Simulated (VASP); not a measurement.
# Cd2TeO (P6_3/mmc) in VASP: single point with PBE

Aim: the single point of Cd2TeO with PBE.

Everything below comes from runs of VASP 6.6.1. Logs are shortened: lines on timing, memory, paths and dates and some standing lists are left out, and cuts for length are marked.

## 1. The cell of the first run

It takes space group P6_3/mmc (No. 194, hexagonal). The conventional cell has a = 4.855 Å, b = 4.855 Å, c = 8.856 Å, α = 90.00°, β = 90.00°, γ = 120.00°. Within 3.7 Å of Cd (site symmetry 3m) lie 4 Cd at 2.84 to 3.22 Å and 3 Te at 2.91 Å and 4 O at 3.01 to 3.14 Å. Te (site symmetry -3m) has 6 Cd at 2.91 Å and 6 O at 3.57 Å within 3.8 Å. O (site symmetry -6m2) has 8 Cd at 3.01 to 3.14 Å and 6 Te at 3.57 Å within 4.0 Å.

The cell was generated, and may not be a known phase.

## 2. Single point, PBE

INCAR

```
PREC     = Accurate       # precision mode
ENCUT    = 600            # plane-wave cutoff, eV
EDIFF    = 1E-6           # SCF threshold, eV
ISMEAR   = 0              # smearing method
SIGMA    = 0.15           # smearing width, eV
LREAL    = False          # projectors in reciprocal space
LASPH    = True           # aspherical terms in the spheres
NELM     = 120            # most SCF steps
ALGO     = Normal         # electronic algorithm
ISIF     = 2              # what is computed and relaxed
LWAVE    = False          # write WAVECAR
LCHARG   = True           # write CHGCAR
GGA      = PE             # functional
LELF     = True           # ELF
LVHAR    = True         
NBANDS   = 46             # bands
GGA_COMPAT= False
```

KPOINTS

```
regular mesh
0
Gamma
  3 3 1
```

POSCAR

```
Cd2TeO
1.0
    4.8551833959     -0.0000000030      0.0000000000
   -2.4275916953      4.2047121624      0.0000000000
    0.0000000000      0.0000000000      8.8560996187
Cd Te O
4 2 2
Direct
    0.3333333333      0.6666666667      0.9103698013
    0.6666666667      0.3333333333      0.4103698013
    0.3333333333      0.6666666667      0.5896301987
    0.6666666667      0.3333333333      0.0896301987
    0.0000000000      0.0000000000      0.0000000000
    0.0000000000      0.0000000000      0.5000000000
    0.3333333333      0.6666666667      0.2500000000
    0.6666666667      0.3333333333      0.7500000000
```

Potentials or basis: VASP PAW PBE potentials, release 64 (Cd, Te, O).

Started as:

```console
$ cat potpaw_PBE.64/Cd/POTCAR potpaw_PBE.64/Te/POTCAR potpaw_PBE.64/O/POTCAR > POTCAR
$ mpirun -np 1 vasp_std > vasp.out
```

OUTCAR:

```text
PREC = Accurate
   ENCUT = 600
   EDIFF = 1E-6
   ISMEAR = 0
   LREAL = False
   LASPH = True
   NELM = 120
   ISIF = 2
   GGA = PE

 ion  position               nearest neighbor table
   1  0.333  0.667  0.910-   3 2.84   5 2.91   5 2.91   5 2.91   4 3.22   4 3.22   4 3.22
   2  0.667  0.333  0.410-   4 2.84   6 2.91   6 2.91   6 2.91   3 3.22   3 3.22   3 3.22
   3  0.333  0.667  0.590-   1 2.84   6 2.91   6 2.91   6 2.91   2 3.22   2 3.22   2 3.22
   4  0.667  0.333  0.090-   2 2.84   5 2.91   5 2.91   5 2.91   1 3.22   1 3.22   1 3.22
   5  0.000  0.000  0.000-   1 2.91   4 2.91   1 2.91   4 2.91   4 2.91   1 2.91
   6  0.000  0.000  0.500-   2 2.91   3 2.91   3 2.91   2 2.91   2 2.91   3 2.91
   7  0.333  0.667  0.250-
   8  0.667  0.333  0.750-

  LATTYP: Found a hexagonal cell.
 ALAT       =     4.8551833959
 C/A-ratio  =     1.8240504831

  Lattice vectors:

 A1 = (   4.8551833959,  -0.0000000030,   0.0000000000)
 A2 = (  -2.4275916953,   4.2047121624,   0.0000000000)
 A3 = (   0.0000000000,   0.0000000000,   8.8560996187)

Analysis of symmetry for initial positions (statically):
=====================================================================
 Subroutine PRICEL returns:
 Original cell was already a primitive cell.

 Routine SETGRP: Setting up the symmetry group for a
 hexagonal supercell.

 Subroutine GETGRP returns: Found 24 space group operations
 (whereof 12 operations were pure point group operations)
 out of a pool of 24 trial point group operations.

The static configuration has the point symmetry D_3d.
 The point group associated with its full space group is D_6h.

Analysis of symmetry for dynamics (positions and initial velocities):
=====================================================================
 Subroutine PRICEL returns:
 Original cell was already a primitive cell.

 Routine SETGRP: Setting up the symmetry group for a
 hexagonal supercell.

 Subroutine GETGRP returns: Found 24 space group operations
 (whereof 12 operations were pure point group operations)
 out of a pool of 24 trial point group operations.

The dynamic configuration has the point symmetry D_3d.
 The point group associated with its full space group is D_6h.

 Subroutine INISYM returns: Found 24 space group operations
 (whereof 12 operations are pure point group operations),
 and found     1 'primitive' translations

[... 89 lines left out ...]
   NFREE  =      0    steps in history (QN), initial steepest desc. (CG)
   ISIF   =      2    stress and relaxation
   ISYM   =      2    0-nonsym 1-usesym 2-fastsym
   POTIM  = 0.5000    time-step for ionic-motion
   TEBEG  =    0.0;   TEEND  =   0.0 temperature during run
   PSTRESS=    0.0 pullay stress
   NELECT =      72.0000    total number of electrons
   NUPDOWN=      -1.0000    fix difference up-down
   EMIN   =  10.00;   EMAX   =-10.00  energy-range for DOS
   EFERMI =   0.00;   METHOD = LEGACY
   ISMEAR =     0;   SIGMA  =   0.15  broadening in eV -4-tet -1-fermi 0-gaus
   EFERMI_NEDOS =   21; number of points for ismear=-14 and -15
   IALGO  =     38    algorithm
   IMIX   =      4    mixing-type and parameters
     AMIX     =   0.40;   BMIX     =  1.00
     AMIX_MAG =   1.60;   BMIX_MAG =  1.00
  volume/ion in A,a.u.               =      22.60       152.51
  Fermi-wavevector in a.u.,A,eV,Ry     =   1.204456  2.276091 19.738159  1.450714
  Thomas-Fermi vector in A             =   2.340180
   LORBIT       =      0    0 simple, 1 ext, 2 COOP (PROOUT), +10 PAW based schemes
   GGA     = PE    functional components
   LHFCALC =     F    Hartree Fock is set to
   AEXX    =    0.0000 exact exchange contribution
   IVDW    =     0    specifies the selected vdW correction
   LEPSILON=     F    determine dielectric tensor
   LRPA    =     F    only Hartree local field effects (RPA)
 non-spin polarized calculation
 Gauss-broadening in eV      SIGMA  =   0.15
  energy-cutoff  :      600.00
  volume of cell :      180.79
 maximum number of plane-waves:      6030
 NGX is ok and might be reduce to    40
   NGX = 19   NGY = 19   NGZ = 35

 number of electron      72.0000004 magnetization

 Free energy of the ion-electron system (eV)
  ---------------------------------------------------
  ext. energy  EPLUGINS =         0.00000000
  ---------------------------------------------------
  free energy    TOTEN  =       -17.08017481 eV

  energy without entropy =      -16.99143966  energy(sigma->0) =      -17.03580723

 E-fermi :   2.7068     XC(G=0):  -9.9417

 val. band max:        2.5787274383   @ k =   0.3333   0.0000   0.0000
 cond. band min:       2.7822536367   @ k =   0.3333   0.3333   0.0000
 fundamental gap:      0.2035261984
 Fermi energy:         2.7068119694

 k-point     1 :       0.0000    0.0000    0.0000
  band No.  band energies     occupation
      1     -12.7523      2.00000
      2     -12.7031      2.00000
      3      -8.6667      2.00000
      4      -8.6369      2.00000
      5      -6.2550      2.00000
      6      -6.2089      2.00000
[... 136 lines left out ...]
     45       9.0519      0.00000
     46       9.0519      0.00000

------------------------ aborting loop because EDIFF is reached ----------------------------------------

  FORCE on cell =-STRESS in cart. coord.  units (eV):
  Direction    XX          YY          ZZ          XY          YZ          ZX
  --------------------------------------------------------------------------------------
  -------------------------------------------------------------------------------------
  Total        0.0228836      0.0228836      0.4619079      0.0000000     -0.0000000      0.0000000
  in kB        0.2027917      0.2027917      4.0933754      0.0000000     -0.0000000      0.0000000
  external PRESSURE =       1.4996529 kB  Pullay stress =       0.0000000 kB

 VOLUME and BASIS-vectors are now :
 -----------------------------------------------------------------------------
  energy-cutoff  :      600.00
  volume of cell :      180.79
      direct lattice vectors                 reciprocal lattice vectors
     4.855183396 -0.000000003  0.000000000     0.205965443  0.118914204  0.000000000
    -2.427591695  4.204712162  0.000000000     0.000000000  0.237828408  0.000000000
     0.000000000  0.000000000  8.856099619     0.000000000  0.000000000  0.112916526

 POSITION                                       TOTAL-FORCE (eV/Angst)
 -----------------------------------------------------------------------------------
      0.00000      2.80314      8.06233         0.000000      0.000000     -0.041115
      2.42759      1.40157      3.63428        -0.000000     -0.000000     -0.041115
      0.00000      2.80314      5.22182         0.000000      0.000000      0.041115
      2.42759      1.40157      0.79377        -0.000000     -0.000000      0.041115
      0.00000      0.00000      0.00000         0.000000     -0.000000      0.000000
      0.00000      0.00000      4.42805         0.000000     -0.000000      0.000000
      0.00000      2.80314      2.21402         0.000000      0.000000      0.000000
      2.42759      1.40157      6.64207        -0.000000     -0.000000      0.000000
 -----------------------------------------------------------------------------------
    total drift:                                0.000000     -0.000000     -0.000000

  FREE ENERGIE OF THE ION-ELECTRON SYSTEM (eV)
  ---------------------------------------------------
  free  energy   TOTEN  =       -17.0801748110 eV

  energy  without entropy=      -16.9914396578  energy(sigma->0) =      -17.03580723
```

Run time: 47 s. Hardware: 1 thread of Intel Xeon 8481C, shared host; peak memory 0.33 GiB.

What came out:

```yaml
Free_energy: -17.0802 eV
Pressure: 0.1 GPa
Largest_force: 0.041 eV/Å
Band_gap_on_the_k_mesh: zero (bands 36 and 37 overlap by 0.31 eV)
```

Forces in eV/Å, atoms in the order of the input:
```
Cd   0.000  0.000 -0.041
Cd   0.000  0.000 -0.041
Cd   0.000  0.000  0.041
Cd   0.000  0.000  0.041
Te   0.000  0.000  0.000
Te   0.000  0.000  0.000
O    0.000  0.000  0.000
O    0.000  0.000  0.000
```

Caveat: the k points lie up to 0.71 Å⁻¹ apart; semilocal functionals underestimate gaps, and a narrow one can read as zero; spin-orbit coupling is left out, which moves the levels of the heavy elements.

The gap in the log of VASP goes by the Fermi energy; the results here count the filled bands.